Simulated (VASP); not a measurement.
# AlGaN2 in VASP: notebook

AlGaN2 is run at these levels: r2SCAN; tasks: single point.

Program: VASP 6.6.1. These are calculated values, not measurements. Logs are shortened: lines on timing, memory, paths and dates and some standing lists are left out, and cuts for length are marked.

## (1) The cell of the first run

It takes space group P-4m2 (No. 115, tetragonal). Conventional cell: a = 3.139 Å, b = 3.139 Å, c = 4.688 Å, α = 90.00°, β = 90.00°, γ = 90.00°. Within 2.6 Å of Al (site symmetry -4m2) lie 4 N at 1.93 Å. Ga (site symmetry -4m2) has 4 N at 1.99 Å within 2.6 Å. Within 2.6 Å of N (site symmetry 2mm) lie 2 Al at 1.93 Å and 2 Ga at 1.99 Å.

## (2) Single point, r2SCAN (strain along c alone, the other axes held: +6.0 %, then relaxed in part)

File POSCAR:

```
AlGaN2
1.0
    3.1385264203      0.0000000000      0.0000000000
    0.0000000000      3.1385264203      0.0000000000
    0.0000000000      0.0000000000      4.6876981322
Al Ga N
1 1 2
Direct
    0.5000000000      0.5000000000      0.5000000000
    0.0000000000      0.0000000000      0.0000000000
    0.5000000000      0.0000000000      0.7398385191
    0.0000000000      0.5000000000      0.2601614809
```

File INCAR.step1:

```
PREC = Accurate
ENCUT = 520
ISMEAR = 0
SIGMA = 0.02
LREAL = False
LASPH = True
NELM = 80
NBANDS = 21
GGA = PE
ALGO = Normal
EDIFF = 1E-4
LWAVE = True
LCHARG = False
```

File INCAR.step2:

```
PREC = Accurate
ENCUT = 520
EDIFF = 1E-6
ISMEAR = 0
SIGMA = 0.02
LREAL = False
LASPH = True
NELM = 80
ALGO = Normal
ISIF = 2
LWAVE = False
LCHARG = True
METAGGA = R2SCAN
LMIXTAU = True
LELF = True
LVHAR = True
NBANDS = 21
ISTART = 1
```

File KPOINTS:

```
Automatic mesh
0
Gamma
  8 8 6
```

Potentials or basis: VASP PAW PBE potentials, release 64 (Al, Ga_d, N).

Started as:

```sh
> cat potpaw_PBE.64/Al/POTCAR potpaw_PBE.64/Ga_d/POTCAR potpaw_PBE.64/N/POTCAR > POTCAR
> cp INCAR.step1 INCAR
> mpirun -np 1 vasp_std > vasp.out
> cp INCAR.step2 INCAR
> mpirun -np 1 vasp_std > vasp.out
```

OUTCAR:

```text
PREC = Accurate
   ENCUT = 520
   EDIFF = 1E-6
   ISMEAR = 0
   LREAL = False
   LASPH = True
   NELM = 80
   ISIF = 2
   METAGGA = R2SCAN
   ISTART = 1

 ion  position               nearest neighbor table
   1  0.500  0.500  0.500-   3 1.93   4 1.93   3 1.93   4 1.93
   2  0.000  0.000  0.000-   3 1.99   4 1.99   4 1.99   3 1.99
   3  0.500  0.000  0.740-   1 1.93   1 1.93   2 1.99   2 1.99
   4  0.000  0.500  0.260-   1 1.93   1 1.93   2 1.99   2 1.99

  LATTYP: Found a simple tetragonal cell.
 ALAT       =     3.1385264203
 C/A-ratio  =     1.4935984295

  Lattice vectors:

 A1 = (   3.1385264203,   0.0000000000,   0.0000000000)
 A2 = (   0.0000000000,   3.1385264203,   0.0000000000)
 A3 = (   0.0000000000,   0.0000000000,   4.6876981322)

Analysis of symmetry for initial positions (statically):
=====================================================================
 Subroutine PRICEL returns:
 Original cell was already a primitive cell.

 Routine SETGRP: Setting up the symmetry group for a
 simple tetragonal supercell.

 Subroutine GETGRP returns: Found  8 space group operations
 (whereof  8 operations were pure point group operations)
 out of a pool of 16 trial point group operations.

The static configuration has the point symmetry D_2d.

Analysis of symmetry for dynamics (positions and initial velocities):
=====================================================================
 Subroutine PRICEL returns:
 Original cell was already a primitive cell.

 Routine SETGRP: Setting up the symmetry group for a
 simple tetragonal supercell.

 Subroutine GETGRP returns: Found  8 space group operations
 (whereof  8 operations were pure point group operations)
 out of a pool of 16 trial point group operations.

The dynamic configuration has the point symmetry D_2d.

 Subroutine INISYM returns: Found  8 space group operations
 (whereof  8 operations are pure point group operations),
 and found     1 'primitive' translations

----------------------------------------------------------------------------------------

                                     Primitive cell

  volume of cell :      46.1755

  direct lattice vectors                    reciprocal lattice vectors
     3.138526420  0.000000000  0.000000000     0.318620864  0.000000000  0.000000000
     0.000000000  3.138526420  0.000000000     0.000000000  0.318620864  0.000000000
     0.000000000  0.000000000  4.687698132     0.000000000  0.000000000  0.213324316

  length of vectors
     3.138526420  3.138526420  4.687698132     0.318620864  0.318620864  0.213324316

  position of ions in fractional coordinates (direct lattice)
     0.500000000  0.500000000  0.500000000
     0.000000000  0.000000000  0.000000000
     0.500000000  0.000000000  0.739838519
     0.000000000  0.500000000  0.260161481

  ion indices of the primitive-cell ions
   primitive index   ion index
                 1           1
                 2           2
                 3           3
                 4           4

----------------------------------------------------------------------------------------

 KPOINTS: Automatic mesh

Automatic generation of k-mesh.
 Grid dimensions read from file:
 generate k-points for:    8    8    6

 Generating k-lattice:

  Cartesian coordinates                     Fractional coordinates (reciprocal lattice)
     0.039827608  0.000000000  0.000000000     0.125000000  0.000000000  0.000000000
     0.000000000  0.039827608  0.000000000     0.000000000  0.125000000  0.000000000
     0.000000000  0.000000000  0.035554053     0.000000000  0.000000000  0.166666667

  Length of vectors
     0.039827608  0.039827608  0.035554053

  Shift w.r.t. Gamma in fractional coordinates (k-lattice)
     0.000000000  0.000000000  0.000000000

 Subroutine IBZKPT returns following result:
 ===========================================

 Found     60 irreducible k-points:

 Following reciprocal coordinates:
            Coordinates               Weight
  0.000000  0.000000  0.000000      1.000000
  0.125000  0.000000  0.000000      4.000000
  0.250000  0.000000  0.000000      4.000000
  0.375000  0.000000  0.000000      4.000000
  0.500000  0.000000  0.000000      2.000000
  0.125000  0.125000  0.000000      4.000000
[... 16 lines left out ...]
  0.375000  0.125000  0.166667     16.000000
  0.500000  0.125000  0.166667      8.000000
 [... further k-points ...]
   k-points           NKPTS =     60   k-points in BZ     NKDIM =     60   number of bands    NBANDS=     21
   number of dos      NEDOS =    301   number of ions     NIONS =      4
   total plane-waves  NPLWV =  20736
   dimension x,y,z NGX =    24 NGY =   24 NGZ =   36
   dimension x,y,z NGXF=    48 NGYF=   48 NGZF=   72
   ions per type =               1   1   2
   NGX,Y,Z   is equivalent  to a cutoff of  12.71, 12.71, 12.77 a.u.
   NGXF,Y,Z  is equivalent  to a cutoff of  25.43, 25.43, 25.53 a.u.
 SYSTEM =  unknown system
   PREC   = accura    normal or accurate (medium, high low for compatibility)
   ISTART =      1    job   : 0-new  1-cont  2-samecut
   ICHARG =      0    charge: 1-file 2-atom 10-const
   ISPIN  =      1    spin polarized calculation?
   LNONCOLLINEAR =      F non collinear calculations
   LSORBIT =      F    spin-orbit coupling
   LASPH  =      T    aspherical Exc in radial PAW
   ENCUT  =  520.0 eV  38.22 Ry    6.18 a.u.   5.84  5.84  8.72*2*pi/ulx,y,z
   NELM   =     80;   NELMIN=  2; NELMDL=  0     # of ELM steps
   EDIFF  = 0.1E-05   stopping-criterion for ELM
   LREAL  =      F    real-space projection
   EDIFFG = 0.1E-04   stopping-criterion for IOM
   NSW    =      0    number of steps for IOM
   IBRION =     -1    ionic relax: 0-MD 1-quasi-New 2-CG
   NFREE  =      0    steps in history (QN), initial steepest desc. (CG)
   ISIF   =      2    stress and relaxation
   ISYM   =      2    0-nonsym 1-usesym 2-fastsym
   POTIM  = 0.5000    time-step for ionic-motion
   TEBEG  =    0.0;   TEEND  =   0.0 temperature during run
   PSTRESS=    0.0 pullay stress
   NELECT =      26.0000    total number of electrons
   NUPDOWN=      -1.0000    fix difference up-down
   EMIN   =  10.00;   EMAX   =-10.00  energy-range for DOS
   EFERMI =   0.00;   METHOD = LEGACY
   ISMEAR =     0;   SIGMA  =   0.02  broadening in eV -4-tet -1-fermi 0-gaus
   EFERMI_NEDOS =   21; number of points for ismear=-14 and -15
   IALGO  =     38    algorithm
   IMIX   =      4    mixing-type and parameters
     AMIX     =   0.40;   BMIX     =  1.00
     AMIX_MAG =   1.60;   BMIX_MAG =  1.00
  volume/ion in A,a.u.               =      11.54        77.90
  Fermi-wavevector in a.u.,A,eV,Ry     =   1.351851  2.554628 24.864668  1.827502
  Thomas-Fermi vector in A             =   2.479239
   LORBIT       =      0    0 simple, 1 ext, 2 COOP (PROOUT), +10 PAW based schemes
   METAGGA = R2SCAN    functional components
   LHFCALC =     F    Hartree Fock is set to
   AEXX    =    0.0000 exact exchange contribution
   IVDW    =     0    specifies the selected vdW correction
   LEPSILON=     F    determine dielectric tensor
   LRPA    =     F    only Hartree local field effects (RPA)
 non-spin polarized calculation
 Gauss-broadening in eV      SIGMA  =   0.02
  energy-cutoff  :      520.00
  volume of cell :       46.18
 maximum number of plane-waves:      1272
 NGX is ok and might be reduce to    24
   NGX = 11   NGY = 11   NGZ = 17

 number of electron      25.9999986 magnetization

 Free energy of the ion-electron system (eV)
  ---------------------------------------------------
  ext. energy  EPLUGINS =         0.00000000
  ---------------------------------------------------
  free energy    TOTEN  =       -40.94280058 eV

  energy without entropy =      -40.94280058  energy(sigma->0) =      -40.94280058

 E-fermi :   5.0556     XC(G=0): -11.7770

 val. band max:        4.9217744814   @ k =   0.0000   0.0000   0.0000
 cond. band min:       7.7535471063   @ k =   0.0000   0.0000   0.0000
 fundamental gap:      2.8317726250
 Fermi energy:         5.0556047012

 k-point     1 :       0.0000    0.0000    0.0000
  band No.  band energies     occupation
      1     -11.0546      2.00000
      2      -9.7297      2.00000
      3      -8.5221      2.00000
      4      -8.5221      2.00000
      5      -8.4586      2.00000
      6      -8.3555      2.00000
[... 13 lines left out ...]
     20      17.3775      0.00000
     21      20.4440      0.00000

 k-point     2 :       0.1250    0.0000    0.0000
  band No.  band energies     occupation
      1     -10.9284      2.00000
      2      -9.7278      2.00000
      3      -8.5321      2.00000
      4      -8.5197      2.00000
      5      -8.4356      2.00000
      6      -8.3656      2.00000
[... 13 lines left out ...]
     20      17.2084      0.00000
     21      19.9947      0.00000

 k-point     3 :       0.2500    0.0000    0.0000
  band No.  band energies     occupation
      1     -10.5964      2.00000
      2      -9.7333      2.00000
      3      -8.5214      2.00000
      4      -8.5138      2.00000
      5      -8.3899      2.00000
      6      -8.3591      2.00000
[... 13 lines left out ...]
     20      16.9911      0.00000
     21      19.0659      0.00000
[... 457 lines left out ...]
 k-point    23 :       0.3750    0.1250    0.1667
  band No.  band energies     occupation
      1     -10.1100      2.00000
      2      -9.7500      2.00000
      3      -8.5225      2.00000
      4      -8.4405      2.00000
      5      -8.4290      2.00000
      6      -8.0936      2.00000
[... 13 lines left out ...]
     20      17.3183      0.00000
     21      17.9668      0.00000

 k-point    24 :       0.5000    0.1250    0.1667
  band No.  band energies     occupation
      1      -9.9587      2.00000
      2      -9.7726      2.00000
      3      -8.5156      2.00000
      4      -8.4425      2.00000
      5      -8.4247      2.00000
      6      -7.8517      2.00000
[... 13 lines left out ...]
     20      17.4782      0.00000
     21      17.7616      0.00000

 [... further k-points ...]

------------------------ aborting loop because EDIFF is reached ----------------------------------------

  FORCE on cell =-STRESS in cart. coord.  units (eV):
  Direction    XX          YY          ZZ          XY          YZ          ZX
  --------------------------------------------------------------------------------------
  -------------------------------------------------------------------------------------
  Total       -2.1084678     -2.1084678     -4.7532549      0.0000000      0.0000000      0.0000000
  in kB      -73.1587610    -73.1587610   -164.9265112      0.0000000      0.0000000      0.0000000
  external PRESSURE =    -103.7480111 kB  Pullay stress =       0.0000000 kB

 VOLUME and BASIS-vectors are now :
 -----------------------------------------------------------------------------
  energy-cutoff  :      520.00
  volume of cell :       46.18
      direct lattice vectors                 reciprocal lattice vectors
     3.138526420  0.000000000  0.000000000     0.318620864  0.000000000  0.000000000
     0.000000000  3.138526420  0.000000000     0.000000000  0.318620864  0.000000000
     0.000000000  0.000000000  4.687698132     0.000000000  0.000000000  0.213324316

 POSITION                                       TOTAL-FORCE (eV/Angst)
 -----------------------------------------------------------------------------------
      1.56926      1.56926      2.34385        -0.000000     -0.000000      0.000000
      0.00000      0.00000      0.00000        -0.000000      0.000000      0.000000
      1.56926      0.00000      3.46814         0.000000      0.000000     -0.084677
      0.00000      1.56926      1.21956        -0.000000      0.000000      0.084677
 -----------------------------------------------------------------------------------
    total drift:                                0.000000      0.000000     -0.000000

  FREE ENERGIE OF THE ION-ELECTRON SYSTEM (eV)
  ---------------------------------------------------
  free  energy   TOTEN  =       -40.9428005786 eV

  energy  without entropy=      -40.9428005786  energy(sigma->0) =      -40.94280058
```

It took 90 s on 1 thread of Intel Xeon 6975P-C (Granite Rapids), shared host; peak memory 0.2 GiB.

Results:

| Quantity | Value |
| --- | --- |
| Free energy | -40.9428 eV |
| Pressure | -10.4 GPa |
| Largest force | 0.085 eV/Å |
| Band gap on the k mesh | 2.83 eV, direct |

Forces on the atoms (eV/Å):
```
Al   0.000  0.000  0.000
Ga   0.000  0.000  0.000
N    0.000  0.000 -0.085
N    0.000  0.000  0.085
```

Levels at points of the mesh, in eV from the valence-band top:
| k point | band 11 | band 12 | band 13 | band 14 | band 15 | band 16 |
| --- | --- | --- | --- | --- | --- | --- |
| (0.00, 0.00, 0.00) | -0.44 | 0.00 | 0.00 | 2.83 | 4.14 | 8.55 |
| (0.50, 0.00, 0.00) | -3.12 | -0.84 | -0.46 | 7.23 | 7.56 | 8.83 |
| (0.50, 0.50, 0.00) | -2.42 | -2.42 | -2.41 | 3.62 | 3.62 | 6.22 |
| (0.00, 0.00, 0.50) | -1.40 | -0.83 | -0.83 | 5.44 | 5.45 | 8.13 |
| (0.50, 0.00, 0.50) | -0.96 | -0.83 | -0.38 | 5.15 | 6.64 | 9.63 |
| (0.50, 0.50, 0.50) | -3.23 | -3.11 | -3.11 | 6.23 | 6.23 | 8.73 |

Caveat: the cell differs from its parent crystal (strain along c alone, the other axes held: +6.0 %, then relaxed in part); the PAW data sets were made with another functional, which shifts forces and pressure a little.

(Continued in part 2 of 2.)
